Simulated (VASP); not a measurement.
# TaN (Pm-3m) in VASP: relaxation of cell and atoms with PBE

Aim: the relaxation of cell and atoms of TaN with PBE.

Everything below comes from runs of VASP 6.6.1. Logs are shortened: lines on timing, memory, paths and dates and some standing lists are left out, and cuts for length are marked.

### 1 The cell of the first run

The structure is cubic, space group Pm-3m (No. 221). The conventional cell has a = 4.400 Å, b = 4.400 Å, c = 4.400 Å, α = 90.00°, β = 90.00°, γ = 90.00°. Ta (site symmetry 4/mmm) has 4 N at 2.20 Å within 2.9 Å. Within 2.9 Å of N (site symmetry 4/mmm) lie 4 Ta at 2.20 Å.

### 2 Relaxation of cell and atoms, PBE

INCAR

```
PREC = Accurate
ENCUT = 600
EDIFF = 1E-7
ISMEAR = 0
SIGMA = 0.1
LREAL = False
LASPH = True
NELM = 120
ALGO = Normal
ISIF = 3
LWAVE = False
LCHARG = False
GGA = PE
IBRION = 2
NSW = 80
EDIFFG = -0.01
GGA_COMPAT = False
NELMIN = 4
```

KPOINTS

```
Automatic mesh
0
Gamma
  10 10 10
```

POSCAR

```
TaN
1.0
    4.4000000000      0.0000000000      0.0000000000
    0.0000000000      4.4000000000      0.0000000000
    0.0000000000      0.0000000000      4.4000000000
Ta N
3 3
Direct
    0.0000000000      0.5000000000      0.5000000000
    0.5000000000      0.0000000000      0.5000000000
    0.5000000000      0.5000000000      0.0000000000
    0.5000000000      0.0000000000      0.0000000000
    0.0000000000      0.5000000000      0.0000000000
    0.0000000000      0.0000000000      0.5000000000
```

Potentials or basis: VASP PAW PBE potentials, release 64 (Ta_pv, N).

Run with:

```sh
$ cat potpaw_PBE.64/Ta_pv/POTCAR potpaw_PBE.64/N/POTCAR > POTCAR
$ mpirun -np 1 vasp_std > vasp.out
```

OUTCAR:

```text
PREC = Accurate
   ENCUT = 600
   EDIFF = 1E-7
   ISMEAR = 0
   LREAL = False
   LASPH = True
   NELM = 120
   ISIF = 3
   GGA = PE
   IBRION = 2
   NSW = 80
   EDIFFG = -0.01
   NELMIN = 4

 ion  position               nearest neighbor table
   1  0.000  0.500  0.500-   5 2.20   6 2.20   5 2.20   6 2.20   3 3.11   2 3.11   2 3.11   3 3.11
                             2 3.11   3 3.11   3 3.11   2 3.11
   2  0.500  0.000  0.500-   4 2.20   6 2.20   4 2.20   6 2.20   3 3.11   1 3.11   1 3.11   3 3.11
                             3 3.11   1 3.11   3 3.11   1 3.11
   3  0.500  0.500  0.000-   4 2.20   5 2.20   4 2.20   5 2.20   1 3.11   2 3.11   2 3.11   1 3.11
                             2 3.11   1 3.11   2 3.11   1 3.11
   4  0.500  0.000  0.000-   2 2.20   3 2.20   2 2.20   3 2.20
   5  0.000  0.500  0.000-   1 2.20   3 2.20   1 2.20   3 2.20
   6  0.000  0.000  0.500-   1 2.20   2 2.20   1 2.20   2 2.20

  LATTYP: Found a simple cubic cell.
 ALAT       =     4.4000000000

  Lattice vectors:

 A1 = (   4.4000000000,   0.0000000000,   0.0000000000)
 A2 = (   0.0000000000,   4.4000000000,   0.0000000000)
 A3 = (   0.0000000000,   0.0000000000,   4.4000000000)

Analysis of symmetry for initial positions (statically):
=====================================================================
 Subroutine PRICEL returns:
 Original cell was already a primitive cell.

 Routine SETGRP: Setting up the symmetry group for a
 simple cubic supercell.

 Subroutine GETGRP returns: Found 48 space group operations
 (whereof 48 operations were pure point group operations)
 out of a pool of 48 trial point group operations.

The static configuration has the point symmetry O_h .

Analysis of symmetry for dynamics (positions and initial velocities):
=====================================================================
 Subroutine PRICEL returns:
 Original cell was already a primitive cell.

 Routine SETGRP: Setting up the symmetry group for a
 simple cubic supercell.

 Subroutine GETGRP returns: Found 48 space group operations
 (whereof 48 operations were pure point group operations)
 out of a pool of 48 trial point group operations.

The dynamic configuration has the point symmetry O_h .

 Subroutine INISYM returns: Found 48 space group operations
 (whereof 48 operations are pure point group operations),
 and found     1 'primitive' translations

----------------------------------------------------------------------------------------

                                     Primitive cell

  volume of cell :      85.1840

  direct lattice vectors                    reciprocal lattice vectors
     4.400000000  0.000000000  0.000000000     0.227272727  0.000000000  0.000000000
     0.000000000  4.400000000  0.000000000     0.000000000  0.227272727  0.000000000
     0.000000000  0.000000000  4.400000000     0.000000000  0.000000000  0.227272727

  length of vectors
     4.400000000  4.400000000  4.400000000     0.227272727  0.227272727  0.227272727

  position of ions in fractional coordinates (direct lattice)
     0.000000000  0.500000000  0.500000000
     0.500000000  0.000000000  0.500000000
     0.500000000  0.500000000  0.000000000
     0.500000000  0.000000000  0.000000000
     0.000000000  0.500000000  0.000000000
     0.000000000  0.000000000  0.500000000

  ion indices of the primitive-cell ions
   primitive index   ion index
                 1           1
                 2           2
                 3           3
                 4           4
                 5           5
                 6           6

----------------------------------------------------------------------------------------

 KPOINTS: Automatic mesh

Automatic generation of k-mesh.
 Grid dimensions read from file:
 generate k-points for:   10   10   10

 Generating k-lattice:

  Cartesian coordinates                     Fractional coordinates (reciprocal lattice)
     0.022727273  0.000000000  0.000000000     0.100000000  0.000000000  0.000000000
     0.000000000  0.022727273  0.000000000     0.000000000  0.100000000  0.000000000
     0.000000000  0.000000000  0.022727273     0.000000000  0.000000000  0.100000000

  Length of vectors
     0.022727273  0.022727273  0.022727273

  Shift w.r.t. Gamma in fractional coordinates (k-lattice)
     0.000000000  0.000000000  0.000000000

 Subroutine IBZKPT returns following result:
 ===========================================

 Found     56 irreducible k-points:

 Following reciprocal coordinates:
            Coordinates               Weight
  0.000000  0.000000  0.000000      1.000000
  0.100000  0.000000  0.000000      6.000000
  0.200000  0.000000  0.000000      6.000000
  0.300000  0.000000  0.000000      6.000000
  0.400000  0.000000  0.000000      6.000000
  0.500000  0.000000  0.000000      3.000000
[... 16 lines left out ...]
  0.200000  0.100000  0.100000     24.000000
  0.300000  0.100000  0.100000     24.000000
 [... further k-points ...]
   k-points           NKPTS =     56   k-points in BZ     NKDIM =     56   number of bands    NBANDS=     28
   number of dos      NEDOS =    301   number of ions     NIONS =      6
   total plane-waves  NPLWV =  46656
   dimension x,y,z NGX =    36 NGY =   36 NGZ =   36
   dimension x,y,z NGXF=    72 NGYF=   72 NGZF=   72
   ions per type =               3   3
   NGX,Y,Z   is equivalent  to a cutoff of  13.60, 13.60, 13.60 a.u.
   NGXF,Y,Z  is equivalent  to a cutoff of  27.20, 27.20, 27.20 a.u.
 SYSTEM =  unknown system
   PREC   = accura    normal or accurate (medium, high low for compatibility)
   ISTART =      0    job   : 0-new  1-cont  2-samecut
   ICHARG =      2    charge: 1-file 2-atom 10-const
   ISPIN  =      1    spin polarized calculation?
   LNONCOLLINEAR =      F non collinear calculations
   LSORBIT =      F    spin-orbit coupling
   LASPH  =      T    aspherical Exc in radial PAW
   ENCUT  =  600.0 eV  44.10 Ry    6.64 a.u.   8.79  8.79  8.79*2*pi/ulx,y,z
   NELM   =    120;   NELMIN=  4; NELMDL= -5     # of ELM steps
   EDIFF  = 0.1E-06   stopping-criterion for ELM
   LREAL  =      F    real-space projection
   EDIFFG = -.1E-01   stopping-criterion for IOM
   NSW    =     80    number of steps for IOM
   IBRION =      2    ionic relax: 0-MD 1-quasi-New 2-CG
   NFREE  =      1    steps in history (QN), initial steepest desc. (CG)
   ISIF   =      3    stress and relaxation
   ISYM   =      2    0-nonsym 1-usesym 2-fastsym
   POTIM  = 0.5000    time-step for ionic-motion
   TEBEG  =    0.0;   TEEND  =   0.0 temperature during run
   PSTRESS=    0.0 pullay stress
   NELECT =      48.0000    total number of electrons
   NUPDOWN=      -1.0000    fix difference up-down
   EMIN   =  10.00;   EMAX   =-10.00  energy-range for DOS
   EFERMI =   0.00;   METHOD = LEGACY
   ISMEAR =     0;   SIGMA  =   0.10  broadening in eV -4-tet -1-fermi 0-gaus
   EFERMI_NEDOS =   21; number of points for ismear=-14 and -15
   IALGO  =     38    algorithm
   IMIX   =      4    mixing-type and parameters
     AMIX     =   0.40;   BMIX     =  1.00
     AMIX_MAG =   1.60;   BMIX_MAG =  1.00
  volume/ion in A,a.u.               =      14.20        95.81
  Fermi-wavevector in a.u.,A,eV,Ry     =   1.352184  2.555258 24.876926  1.828402
  Thomas-Fermi vector in A             =   2.479544
   LORBIT       =      0    0 simple, 1 ext, 2 COOP (PROOUT), +10 PAW based schemes
   GGA     = PE    functional components
   LHFCALC =     F    Hartree Fock is set to
   AEXX    =    0.0000 exact exchange contribution
   IVDW    =     0    specifies the selected vdW correction
   LEPSILON=     F    determine dielectric tensor
   LRPA    =     F    only Hartree local field effects (RPA)
 conjugate gradient relaxation of ions
 non-spin polarized calculation
 Gauss-broadening in eV      SIGMA  =   0.10
  energy-cutoff  :      600.00
  volume of cell :       85.18
 maximum number of plane-waves:      2897
 NGX is ok and might be reduce to    36
   NGX = 17   NGY = 17   NGZ = 17

--------------------------------------- Ionic step        1  -------------------------------------------

 number of electron      48.0000012 magnetization

 Free energy of the ion-electron system (eV)
  ---------------------------------------------------
  ext. energy  EPLUGINS =         0.00000000
  ---------------------------------------------------
  free energy    TOTEN  =       -64.09610402 eV

  energy without entropy =      -64.07309193  energy(sigma->0) =      -64.08459797

------------------------ aborting loop because EDIFF is reached ----------------------------------------

  FORCE on cell =-STRESS in cart. coord.  units (eV):
  Direction    XX          YY          ZZ          XY          YZ          ZX
  --------------------------------------------------------------------------------------
  -------------------------------------------------------------------------------------
  Total      -12.1666382    -12.1666382    -12.1666382      0.0000000      0.0000000     -0.0000000
  in kB     -228.8353667   -228.8353667   -228.8353667      0.0000000      0.0000000     -0.0000000
  external PRESSURE =    -228.8353667 kB  Pullay stress =       0.0000000 kB

 VOLUME and BASIS-vectors are now :
 -----------------------------------------------------------------------------
  energy-cutoff  :      600.00
  volume of cell :       85.18
      direct lattice vectors                 reciprocal lattice vectors
     4.400000000  0.000000000  0.000000000     0.227272727  0.000000000  0.000000000
     0.000000000  4.400000000  0.000000000     0.000000000  0.227272727  0.000000000
     0.000000000  0.000000000  4.400000000     0.000000000  0.000000000  0.227272727
[... 121 lines left out ...]
 POSITION                                       TOTAL-FORCE (eV/Angst)
 -----------------------------------------------------------------------------------
      0.00000      2.12704      2.12704         0.000000      0.000000      0.000000
      2.12704      0.00000      2.12704         0.000000      0.000000      0.000000
      2.12704      2.12704     -0.00000        -0.000000     -0.000000      0.000000
      2.12704     -0.00000     -0.00000        -0.000000     -0.000000      0.000000
      0.00000      2.12704     -0.00000        -0.000000     -0.000000      0.000000
      0.00000      0.00000      2.12704         0.000000      0.000000      0.000000
 -----------------------------------------------------------------------------------
    total drift:                                0.000000      0.000000      0.000000

  FREE ENERGIE OF THE ION-ELECTRON SYSTEM (eV)
  ---------------------------------------------------
  free  energy   TOTEN  =       -64.7475218179 eV

  energy  without entropy=      -64.7260838005  energy(sigma->0) =      -64.73680281

--------------------------------------- Ionic step        5  -------------------------------------------

 number of electron      47.9999998 magnetization

 Free energy of the ion-electron system (eV)
  ---------------------------------------------------
  ext. energy  EPLUGINS =         0.00000000
  ---------------------------------------------------
  free energy    TOTEN  =       -64.74768839 eV

  energy without entropy =      -64.72623365  energy(sigma->0) =      -64.73696102

 E-fermi :   5.1489     XC(G=0): -12.2170

 val. band max:        5.1456608331   @ k =   0.3000   0.3000   0.2000
 cond. band min:       5.1509022886   @ k =   0.5000   0.5000   0.3000
 fundamental gap:      0.0052414555
 Fermi energy:         5.1488587380

 k-point     1 :       0.0000    0.0000    0.0000
  band No.  band energies     occupation
      1     -29.4296      2.00000
      2     -29.4296      2.00000
      3     -29.4296      2.00000
      4     -29.0702      2.00000
      5     -29.0702      2.00000
      6     -29.0702      2.00000
[... 20 lines left out ...]
     27       7.2883      0.00000
[... 691 lines left out ...]
      6     -29.0194      2.00000
[... 20 lines left out ...]
     27       7.1931      0.00000
     28       8.2688      0.00000

 [... further k-points ...]

------------------------ aborting loop because EDIFF is reached ----------------------------------------

  FORCE on cell =-STRESS in cart. coord.  units (eV):
  Direction    XX          YY          ZZ          XY          YZ          ZX
  --------------------------------------------------------------------------------------
  -------------------------------------------------------------------------------------
  Total        0.0593208      0.0593208      0.0593208     -0.0000000     -0.0000000      0.0000000
  in kB        1.2370749      1.2370749      1.2370749     -0.0000000     -0.0000000      0.0000000
  external PRESSURE =       1.2370749 kB  Pullay stress =       0.0000000 kB

 VOLUME and BASIS-vectors are now :
 -----------------------------------------------------------------------------
  energy-cutoff  :      600.00
  volume of cell :       76.83
      direct lattice vectors                 reciprocal lattice vectors
     4.251157434 -0.000000000 -0.000000000     0.235230056 -0.000000000 -0.000000000
     0.000000000  4.251157434 -0.000000000     0.000000000  0.235230056 -0.000000000
     0.000000000  0.000000000  4.251157434     0.000000000  0.000000000  0.235230056

 POSITION                                       TOTAL-FORCE (eV/Angst)
 -----------------------------------------------------------------------------------
      0.00000      2.12558      2.12558         0.000000      0.000000      0.000000
      2.12558      0.00000      2.12558         0.000000      0.000000      0.000000
      2.12558      2.12558     -0.00000        -0.000000     -0.000000      0.000000
      2.12558     -0.00000     -0.00000        -0.000000     -0.000000      0.000000
      0.00000      2.12558     -0.00000        -0.000000     -0.000000      0.000000
      0.00000      0.00000      2.12558         0.000000      0.000000      0.000000
 -----------------------------------------------------------------------------------
    total drift:                                0.000000      0.000000      0.000000

  FREE ENERGIE OF THE ION-ELECTRON SYSTEM (eV)
  ---------------------------------------------------
  free  energy   TOTEN  =       -64.7476883900 eV

  energy  without entropy=      -64.7262336520  energy(sigma->0) =      -64.73696102

 reached required accuracy - stopping structural energy minimisation
```

It took 9.7 min on 1 thread of Oxide Virtual Turin-like, shared host; peak memory 0.28 GiB.

Results:

* Free energy: -64.7477 eV
* Relaxed volume: 12.80 Å³/atom
* Relaxed cell: a = 4.251 Å, b = 4.251 Å, c = 4.251 Å, α = 90.00°, β = 90.00°, γ = 90.00°
* Space group after relaxing (to 0.1 Å): Pm-3m (No. 221)
* Energy gained by relaxing: 108.6 meV/atom
* Ionic steps: 5
* Pressure after relaxing: 0.1 GPa
* Band gap on the k mesh: zero (bands 24 and 25 overlap by 1.21 eV)

The path:
```tsv
step	energy change (eV)	largest force (eV/Å)	pressure (GPa)	volume (Å³)
1	0.0000	0.0000	-22.88	85.18
2	2.6355	0.0000	88.04	62.55
3	-0.6483	0.0000	-1.93	77.41
4	-0.6514	0.0000	-0.45	76.99
5	-0.6516	0.0000	0.12	76.83
```

Final structure:
```cif
data_structure
_symmetry_space_group_name_H-M 'P 1'
_symmetry_Int_Tables_number 1
_cell_length_a 4.2512
_cell_length_b 4.2512
_cell_length_c 4.2512
_cell_angle_alpha 90.000
_cell_angle_beta 90.000
_cell_angle_gamma 90.000
_cell_volume 76.83
loop_
_atom_site_label
_atom_site_type_symbol
_atom_site_fract_x
_atom_site_fract_y
_atom_site_fract_z
_atom_site_occupancy
Ta1 Ta 0.00000 0.50000 0.50000 1
Ta2 Ta 0.50000 0.00000 0.50000 1
Ta3 Ta 0.50000 0.50000 0.00000 1
N1 N 0.50000 0.00000 0.00000 1
N2 N 0.00000 0.50000 0.00000 1
N3 N 0.00000 0.00000 0.50000 1
```

Levels at points of the mesh, in eV from the Fermi level:
```csv
k point,band 22,band 23,band 24,band 25,band 26,band 27
"(0.00, 0.00, 0.00)",-1.44,-0.39,-0.39,-0.39,2.14,2.14
"(0.50, 0.00, 0.00)",-1.63,-1.63,0.52,0.52,1.04,1.15
"(0.50, 0.50, 0.00)",-1.21,-0.37,-0.37,0.21,2.74,3.37
"(0.50, 0.50, 0.50)",-1.00,-0.77,-0.77,0.55,4.44,4.44
```

Caveat: spin-orbit coupling is left out, which moves the levels of the heavy elements.
